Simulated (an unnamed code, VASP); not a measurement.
## NiO in VASP and in the unnamed code

```xyz
4
Lattice="0.0000 2.0913 2.0913 4.1826 2.0913 2.0913 4.1826 4.1826 0.0000" Properties=species:S:1:pos:R:3 pbc="T T T"
Ni    0.0000    0.0000    0.0000
Ni    2.0913    2.0913    0.0000
O     2.0913    2.0913    2.0913
O     4.1826    4.1826    2.0913
```

Alike in both runs: task single point; functional r2SCAN; k mesh 8 × 8 × 8; occupations gaussian, width 0.05 eV; collinear spin; Hubbard terms Ni d U = 3.0 eV.

|  | VASP | unnamed code |
| --- | --- | --- |
| version | VASP 6.6.1 | unnamed code |
| potentials or method | VASP PAW PBE potentials, release 64 (Ni, O) | scalar-relativistic, plane waves, PAW |
| plane-wave cutoff (eV) | 520 | 500 |
| valence electrons in the cell | 32 | 48 |

The unnamed code gave:

| Item | Value |
| --- | --- |
| gap on the k mesh at the Fermi level (eV) | 2.40 |
| least direct gap on the mesh (eV) | 3.11 |
| pressure (GPa) | 3.7 |
| net moment per atom (μB) | 0.00 |
| size of the moment on the site where the two differ most (μB) | 1.74 |

Problem. Estimate VASP's values.

Solution. gap on the k mesh at the Fermi level (eV): 2.45; least direct gap on the mesh (eV): 3.18; pressure (GPa): -0.5; net moment per atom (μB): 0.00; size of the moment on the site where the two differ most (μB): 1.81.

VASP's potentials were made for PBE, not for r2SCAN. Site moments also hang on the region over which each program counts them. The programs project onto different local orbitals, so the same U acts differently, and such runs can settle in different states. VASP's potentials hold 32 valence electrons a cell and the unnamed code's 48, so a difference there can come from the potentials and not from the codes. The unnamed code's warnings: stability check not made.

Time and hardware:

- unnamed code: 7.1 s of wall time on 4 threads of an Arm Neoverse V1, started by `dft run input.yaml --threads 4 --pin off --max-ram 6144MiB --backend cpu --events-out ev --progress --plain --runs-dir out`.

Each run was timed once on a host shared with other jobs, which can slow it. A time includes anything else that the run computed. The unnamed code was a development build.
